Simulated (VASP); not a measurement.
# YbH3 (Fm-3m) in VASP: settings compared

The runs below take YbH3 through single point, relaxation of cell and atoms, with r2SCAN+rVV10, PBEsol.

Everything below comes from runs of VASP 6.6.1. Logs are shortened: lines on timing, memory, paths and dates and some standing lists are left out, and cuts for length are marked.

**1. The cell of the first run**

Symmetry: Fm-3m, No. 225, cubic system. Conventional cell: a = 5.024 Å, b = 5.024 Å, c = 5.024 Å, α = 90.00°, β = 90.00°, γ = 90.00°. Within 2.9 Å of Yb (site symmetry m-3m) lie 14 H at 2.18 to 2.51 Å. Within 2.9 Å of H (site symmetry -43m) lie 4 Yb at 2.18 Å and 10 H at 2.18 to 2.51 Å. H (site symmetry m-3m) has 8 H at 2.18 Å and 6 Yb at 2.51 Å within 2.9 Å.

**2. Single point, r2SCAN+rVV10**

File POSCAR:

```
YbH3
1.0
    0.0000000000      2.5120446072      2.5120446072
    2.5120446072      0.0000000000      2.5120446072
    2.5120446072      2.5120446072      0.0000000000
Yb H
1 3
Direct
    0.0000000000      0.0000000000      0.0000000000
    0.7500000000      0.7500000000      0.7500000000
    0.2500000000      0.2500000000      0.2500000000
    0.5000000000      0.5000000000      0.5000000000
```

File INCAR.step1:

```
SYSTEM = YbH3
PREC     = Accurate       ! precision mode
ENCUT    = 800            ! plane-wave cutoff, eV
ISMEAR   = 1              ! smearing method
SIGMA    = 0.15           ! smearing width, eV
LREAL    = .FALSE.        ! projectors in reciprocal space
LASPH    = .TRUE.         ! aspherical terms in the spheres
NELM     = 200            ! most SCF steps
NBANDS   = 22             ! bands
GGA      = PE             ! functional
ALGO     = Normal         ! electronic algorithm
EDIFF    = 1E-5           ! SCF threshold, eV
LWAVE    = .TRUE.         ! write WAVECAR
LCHARG   = .FALSE.        ! write CHGCAR
GGA_COMPAT= .FALSE.      
LMAXMIX  = 6              ! l up to which the mixer works
```

File INCAR.step2:

```
SYSTEM = YbH3
PREC     = Accurate       ! precision mode
ENCUT    = 800            ! plane-wave cutoff, eV
EDIFF    = 1E-6           ! SCF threshold, eV
ISMEAR   = 1              ! smearing method
SIGMA    = 0.15           ! smearing width, eV
LREAL    = .FALSE.        ! projectors in reciprocal space
LASPH    = .TRUE.         ! aspherical terms in the spheres
NELM     = 200            ! most SCF steps
ALGO     = Normal         ! electronic algorithm
ISIF     = 2              ! what is computed and relaxed
LWAVE    = .FALSE.        ! write WAVECAR
LCHARG   = .FALSE.        ! write CHGCAR
METAGGA  = R2SCAN         ! meta-GGA
LMIXTAU  = .TRUE.       
LUSE_VDW = .TRUE.       
IVDW_NL  = 2            
BPARAM   = 11.95        
CPARAM   = 0.0093       
NBANDS   = 22             ! bands
ISTART   = 1            
GGA_COMPAT= .FALSE.      
LMAXMIX  = 6              ! l up to which the mixer works
```

File KPOINTS:

```
regular mesh
0
G
  8 8 8
  0 0 0
```

Potentials or basis: VASP PAW PBE potentials, release 64 (Yb, H).

Command:

```sh
$ cat potpaw_PBE.64/Yb/POTCAR potpaw_PBE.64/H/POTCAR > POTCAR
$ cp INCAR.step1 INCAR
$ mpirun -np 1 vasp_std > vasp.out
$ cp INCAR.step2 INCAR
$ mpirun -np 1 vasp_std > vasp.out
```

OUTCAR:

```text
SYSTEM = YbH3
   PREC = Accurate
   ENCUT = 800
   EDIFF = 1E-6
   ISMEAR = 1
   LREAL = .FALSE.
   LASPH = .TRUE.
   NELM = 200
   ISIF = 2
   METAGGA = R2SCAN
   IVDW_NL = 2
   BPARAM = 11.95
   ISTART = 1

 ion  position               nearest neighbor table
   1  0.000  0.000  0.000-   2 2.18   2 2.18   2 2.18   2 2.18   3 2.18   3 2.18   3 2.18   3 2.18

   2  0.750  0.750  0.750-   1 2.18   1 2.18   1 2.18   1 2.18
   3  0.250  0.250  0.250-   1 2.18   1 2.18   1 2.18   1 2.18
   4  0.500  0.500  0.500-

  LATTYP: Found a face centered cubic cell.
 ALAT       =     5.0240892144

  Lattice vectors:

 A1 = (   0.0000000000,   2.5120446072,   2.5120446072)
 A2 = (   2.5120446072,   0.0000000000,   2.5120446072)
 A3 = (   2.5120446072,   2.5120446072,   0.0000000000)

Analysis of symmetry for initial positions (statically):
=====================================================================
 Subroutine PRICEL returns:
 Original cell was already a primitive cell.

 Routine SETGRP: Setting up the symmetry group for a
 face centered cubic supercell.

 Subroutine GETGRP returns: Found 48 space group operations
 (whereof 48 operations were pure point group operations)
 out of a pool of 48 trial point group operations.

The static configuration has the point symmetry O_h .

Analysis of symmetry for dynamics (positions and initial velocities):
=====================================================================
 Subroutine PRICEL returns:
 Original cell was already a primitive cell.

 Routine SETGRP: Setting up the symmetry group for a
 face centered cubic supercell.

 Subroutine GETGRP returns: Found 48 space group operations
 (whereof 48 operations were pure point group operations)
 out of a pool of 48 trial point group operations.

The dynamic configuration has the point symmetry O_h .

 Subroutine INISYM returns: Found 48 space group operations
 (whereof 48 operations are pure point group operations),
 and found     1 'primitive' translations

----------------------------------------------------------------------------------------

                                     Primitive cell

  volume of cell :      31.7039

  direct lattice vectors                    reciprocal lattice vectors
     0.000000000  2.512044607  2.512044607    -0.199041051  0.199041051  0.199041051
     2.512044607  0.000000000  2.512044607     0.199041051 -0.199041051  0.199041051
     2.512044607  2.512044607  0.000000000     0.199041051  0.199041051 -0.199041051

  length of vectors
     3.552567553  3.552567553  3.552567553     0.344749214  0.344749214  0.344749214

  position of ions in fractional coordinates (direct lattice)
     0.000000000  0.000000000  0.000000000
     0.750000000  0.750000000  0.750000000
     0.250000000  0.250000000  0.250000000
     0.500000000  0.500000000  0.500000000

  ion indices of the primitive-cell ions
   primitive index   ion index
                 1           1
                 2           2
                 3           3
                 4           4

----------------------------------------------------------------------------------------

 KPOINTS: regular mesh

Automatic generation of k-mesh.
 Grid dimensions read from file:
 generate k-points for:    8    8    8

 Generating k-lattice:

  Cartesian coordinates                     Fractional coordinates (reciprocal lattice)
    -0.024880131  0.024880131  0.024880131     0.125000000  0.000000000  0.000000000
     0.024880131 -0.024880131  0.024880131     0.000000000  0.125000000  0.000000000
     0.024880131  0.024880131 -0.024880131     0.000000000  0.000000000  0.125000000

  Length of vectors
     0.043093652  0.043093652  0.043093652

  Shift w.r.t. Gamma in fractional coordinates (k-lattice)
     0.000000000  0.000000000  0.000000000

 Subroutine IBZKPT returns following result:
 ===========================================

 Found     29 irreducible k-points:

 Following reciprocal coordinates:
            Coordinates               Weight
  0.000000  0.000000  0.000000      1.000000
  0.125000  0.000000  0.000000      8.000000
  0.250000  0.000000  0.000000      8.000000
  0.375000  0.000000  0.000000      8.000000
  0.500000  0.000000  0.000000      4.000000
  0.125000  0.125000  0.000000      6.000000
[... 16 lines left out ...]
  0.500000  0.250000  0.125000     48.000000
 -0.375000  0.250000  0.125000     24.000000
 [... further k-points ...]
   k-points           NKPTS =     29   k-points in BZ     NKDIM =     29   number of bands    NBANDS=     22
   number of dos      NEDOS =    301   number of ions     NIONS =      4
   total plane-waves  NPLWV =  46656
   dimension x,y,z NGX =    36 NGY =   36 NGZ =   36
   dimension x,y,z NGXF=    72 NGYF=   72 NGZF=   72
   ions per type =               1   3
   NGX,Y,Z   is equivalent  to a cutoff of  16.85, 16.85, 16.85 a.u.
   NGXF,Y,Z  is equivalent  to a cutoff of  33.69, 33.69, 33.69 a.u.
 SYSTEM =  YbH3
   PREC   = accura    normal or accurate (medium, high low for compatibility)
   ISTART =      1    job   : 0-new  1-cont  2-samecut
   ICHARG =      0    charge: 1-file 2-atom 10-const
   ISPIN  =      1    spin polarized calculation?
   LNONCOLLINEAR =      F non collinear calculations
   LSORBIT =      F    spin-orbit coupling
   LASPH  =      T    aspherical Exc in radial PAW
   ENCUT  =  800.0 eV  58.80 Ry    7.67 a.u.   8.19  8.19  8.19*2*pi/ulx,y,z
   NELM   =    200;   NELMIN=  2; NELMDL=  0     # of ELM steps
   EDIFF  = 0.1E-05   stopping-criterion for ELM
   LREAL  =      F    real-space projection
   EDIFFG = 0.1E-04   stopping-criterion for IOM
   NSW    =      0    number of steps for IOM
   IBRION =     -1    ionic relax: 0-MD 1-quasi-New 2-CG
   NFREE  =      0    steps in history (QN), initial steepest desc. (CG)
   ISIF   =      2    stress and relaxation
   ISYM   =      2    0-nonsym 1-usesym 2-fastsym
   POTIM  = 0.5000    time-step for ionic-motion
   TEBEG  =    0.0;   TEEND  =   0.0 temperature during run
   PSTRESS=    0.0 pullay stress
   NELECT =      27.0000    total number of electrons
   NUPDOWN=      -1.0000    fix difference up-down
   EMIN   =  10.00;   EMAX   =-10.00  energy-range for DOS
   EFERMI =   0.00;   METHOD = LEGACY
   ISMEAR =     1;   SIGMA  =   0.15  broadening in eV -4-tet -1-fermi 0-gaus
   EFERMI_NEDOS =   21; number of points for ismear=-14 and -15
   IALGO  =     38    algorithm
   IMIX   =      4    mixing-type and parameters
     AMIX     =   0.40;   BMIX     =  1.00
     AMIX_MAG =   1.60;   BMIX_MAG =  1.00
  volume/ion in A,a.u.               =       7.93        53.49
  Fermi-wavevector in a.u.,A,eV,Ry     =   1.551763  2.932407 32.762401  2.407969
  Thomas-Fermi vector in A             =   2.656236
   LORBIT       =      0    0 simple, 1 ext, 2 COOP (PROOUT), +10 PAW based schemes
   METAGGA = R2SCAN    functional components
   LHFCALC =     F    Hartree Fock is set to
   AEXX    =    0.0000 exact exchange contribution
   IVDW_NL    =     2    kernel type
   BPARAM     =11.9500
   IVDW    =     0    specifies the selected vdW correction
   LEPSILON=     F    determine dielectric tensor
   LRPA    =     F    only Hartree local field effects (RPA)
 non-spin polarized calculation
 Methfessel and Paxton  Order N= 1 SIGMA  =   0.15
  energy-cutoff  :      800.00
  volume of cell :       31.70
 maximum number of plane-waves:      1660
 NGX is ok and might be reduce to    36

 number of electron      27.0000000 magnetization

 Free energy of the ion-electron system (eV)
  ---------------------------------------------------
  ext. energy  EPLUGINS =         0.00000000
  ---------------------------------------------------
  free energy    TOTEN  =       -47.17336858 eV

  energy without entropy =      -47.18409782  energy(sigma->0) =      -47.17694499

 E-fermi :   1.8649     XC(G=0): -12.1559

 val. band max:        1.8238945397   @ k =   0.5000   0.2500   0.1250
 cond. band min:       1.8682766320   @ k =   0.3750   0.2500   0.0000
 fundamental gap:      0.0443820923
 Fermi energy:         1.8649233642

 k-point     1 :       0.0000    0.0000    0.0000
  band No.  band energies     occupation
      1     -50.7612      2.00000
      2     -22.1021      2.00000
      3     -22.1021      2.00000
      4     -22.1021      2.00000
      5      -7.6150      2.00000
      6       0.1382      2.00000
[... 14 lines left out ...]
     21      14.5129      0.00000
     22      14.5129      0.00000

 k-point     2 :       0.1250    0.0000    0.0000
  band No.  band energies     occupation
      1     -50.7563      2.00000
      2     -22.1988      2.00000
      3     -22.1124      2.00000
      4     -22.1124      2.00000
      5      -7.2222      2.00000
      6      -0.1861      2.00000
[... 14 lines left out ...]
     21      15.5598      0.00000
     22      15.5598      0.00000

 k-point     3 :       0.2500    0.0000    0.0000
  band No.  band energies     occupation
      1     -50.7444      2.00000
      2     -22.4224      2.00000
      3     -22.1370      2.00000
      4     -22.1370      2.00000
      5      -6.1742      2.00000
      6      -1.0356      2.00000
[... 14 lines left out ...]
     21      17.9156      0.00000
     22      17.9156      0.00000
[... 476 lines left out ...]
 k-point    23 :       0.5000    0.2500    0.1250
  band No.  band energies     occupation
      1     -50.7260      2.00000
      2     -22.5837      2.00000
      3     -22.3112      2.00000
      4     -22.2009      2.00000
      5      -4.1025      2.00000
      6      -2.0028      2.00000
[... 14 lines left out ...]
     21      14.4918      0.00000
     22      17.6219      0.00000

 k-point    24 :      -0.3750    0.2500    0.1250
  band No.  band energies     occupation
      1     -50.7221      2.00000
      2     -22.6274      2.00000
      3     -22.3354      2.00000
      4     -22.2171      2.00000
      5      -2.9972      2.00000
      6      -2.8373      2.00000
[... 14 lines left out ...]
     21      15.3420      0.00000
     22      17.1426      0.00000

 [... further k-points ...]

------------------------ aborting loop because EDIFF is reached ----------------------------------------

  FORCE on cell =-STRESS in cart. coord.  units (eV):
  Direction    XX          YY          ZZ          XY          YZ          ZX
  --------------------------------------------------------------------------------------
  -------------------------------------------------------------------------------------
  Total        0.1049931      0.1049931      0.1049931     -0.0000000      0.0000000     -0.0000000
  in kB        5.3059014      5.3059014      5.3059014     -0.0000000      0.0000000     -0.0000000
  external PRESSURE =       5.3059014 kB  Pullay stress =       0.0000000 kB

 VOLUME and BASIS-vectors are now :
 -----------------------------------------------------------------------------
  energy-cutoff  :      800.00
  volume of cell :       31.70
      direct lattice vectors                 reciprocal lattice vectors
     0.000000000  2.512044607  2.512044607    -0.199041051  0.199041051  0.199041051
     2.512044607  0.000000000  2.512044607     0.199041051 -0.199041051  0.199041051
     2.512044607  2.512044607  0.000000000     0.199041051  0.199041051 -0.199041051

 POSITION                                       TOTAL-FORCE (eV/Angst)
 -----------------------------------------------------------------------------------
      0.00000      0.00000      0.00000        -0.000000     -0.000000     -0.000000
      3.76807      3.76807      3.76807        -0.000000     -0.000000     -0.000000
      1.25602      1.25602      1.25602         0.000000      0.000000      0.000000
      2.51204      2.51204      2.51204        -0.000000     -0.000000     -0.000000
 -----------------------------------------------------------------------------------
    total drift:                               -0.000000     -0.000000     -0.000000

  FREE ENERGIE OF THE ION-ELECTRON SYSTEM (eV)
  ---------------------------------------------------
  free  energy   TOTEN  =       -47.1733685788 eV

  energy  without entropy=      -47.1840978249  energy(sigma->0) =      -47.17694499
```

Wall time 3.6 min (1 thread of AMD EPYC 9R45 (Zen 5), shared host); peak memory 0.39 GiB.

Results:

```yaml
Free_energy: -47.1734 eV
Pressure: 0.5 GPa
Band_gap_on_the_k_mesh: zero (an odd number of electrons rules out a gap without spin polarisation)
```

Levels at points of the mesh, in eV from the Fermi level:
| k point | band 10 | band 11 | band 12 | band 13 | band 14 | band 15 | band 16 | band 17 |
| --- | --- | --- | --- | --- | --- | --- | --- | --- |
| (0.00, 0.00, 0.00) | -0.41 | -0.41 | -0.41 | 1.42 | 2.92 | 3.40 | 3.40 | 3.40 |
| (0.50, 0.00, 0.00) | -0.41 | -0.34 | -0.34 | -0.28 | 1.40 | 3.12 | 3.12 | 8.15 |
| (0.50, 0.50, 0.00) | -0.51 | -0.35 | -0.35 | -0.30 | -0.21 | 7.88 | 7.88 | 8.42 |

Caveat: the PAW data sets were made with another functional, which shifts forces and pressure a little; spin-orbit coupling is left out, which moves the levels of the heavy elements; an odd number of electrons without spin polarisation forces a metal; a magnetic or distorted state may lie lower.

**3. Relaxation of cell and atoms, PBEsol**

This run uses another cell than the first one, of 8.84 Å³/atom.

File INCAR:

```
SYSTEM = YbH3
  PREC = Accurate
  ENCUT = 600
  EDIFF = 1E-7
  ISMEAR = 1
  SIGMA = 0.15
  LREAL = .FALSE.
  LASPH = .TRUE.
  NELM = 200
  ALGO = Normal
  ISIF = 3
  LWAVE = .FALSE.
  LCHARG = .FALSE.
  GGA = PS
  IBRION = 2
  NSW = 80
  EDIFFG = -0.05
  GGA_COMPAT = .FALSE.
  NELMIN = 4
  LMAXMIX = 6
```

File KPOINTS:

```
Automatic mesh
0
G
  8 8 8
  0 0 0
```

File POSCAR:

```
YbH3
1.0
    0.0000000000      2.6049700000      2.6049700000
    2.6049700000      0.0000000000      2.6049700000
    2.6049700000      2.6049700000      0.0000000000
Yb H
1 3
Direct
    0.0000000000      0.0000000000      0.0000000000
    0.7500000000      0.7500000000      0.7500000000
    0.2500000000      0.2500000000      0.2500000000
    0.5000000000      0.5000000000      0.5000000000
```

Potentials or basis: VASP PAW PBE potentials, release 64 (Yb, H).

Command:

```sh
$ cat potpaw_PBE.64/Yb/POTCAR potpaw_PBE.64/H/POTCAR > POTCAR
$ mpirun -np 1 vasp_std > vasp.out
```

Wall time 1.7 min (1 thread of AMD EPYC 9R45 (Zen 5), shared host); peak memory 0.17 GiB.

Results (log left out):

```
Free energy                           : -15.7726 eV
Relaxed volume                        : 7.85 Å³/atom
Relaxed cell                          : a = 3.542 Å, b = 3.542 Å, c = 3.542 Å, α = 60.00°, β = 60.00°, γ = 60.00°
Space group after relaxing (to 0.1 Å) : Fm-3m (No. 225)
Energy gained by relaxing             : 32.3 meV/atom
Ionic steps                           : 3
Pressure after relaxing               : -0.4 GPa
Band gap on the k mesh                : zero (an odd number of electrons rules out a gap without spin polarisation)
```

Step by step:
| step | energy change (eV) | largest force (eV/Å) | pressure (GPa) | volume (Å³) |
| --- | --- | --- | --- | --- |
| 1 | 0.0000 | 0.0000 | -9.12 | 35.35 |
| 2 | -0.1080 | 0.0000 | -4.28 | 32.84 |
| 3 | -0.1292 | 0.0000 | -0.37 | 31.42 |

Final structure:
```cif
data_structure
_symmetry_space_group_name_H-M 'P 1'
_symmetry_Int_Tables_number 1
_cell_length_a 3.5419
_cell_length_b 3.5419
_cell_length_c 3.5419
_cell_angle_alpha 60.000
_cell_angle_beta 60.000
_cell_angle_gamma 60.000
_cell_volume 31.42
loop_
_atom_site_label
_atom_site_type_symbol
_atom_site_fract_x
_atom_site_fract_y
_atom_site_fract_z
_atom_site_occupancy
Yb1 Yb 0.00000 0.00000 0.00000 1
H1 H 0.75000 0.75000 0.75000 1
H2 H 0.25000 0.25000 0.25000 1
H3 H 0.50000 0.50000 0.50000 1
```

Levels at points of the mesh, in eV from the Fermi level:
```
           k point  band 10  band 11  band 12  band 13  band 14  band 15  band 16  band 17
(0.00, 0.00, 0.00)    -0.26    -0.26    -0.26     1.61     3.01     3.01     3.01     3.10
(0.50, 0.00, 0.00)    -0.31    -0.31    -0.29    -0.26     1.58     2.72     2.72     7.78
(0.50, 0.50, 0.00)    -0.38    -0.33    -0.33    -0.32    -0.18     7.41     7.41     8.01
```

Caveat: the PAW data sets were made with another functional, which shifts forces and pressure a little; spin-orbit coupling is left out, which moves the levels of the heavy elements; an odd number of electrons without spin polarisation forces a metal; a magnetic or distorted state may lie lower.

The gap in the log of VASP goes by the Fermi energy; the results here count the filled bands.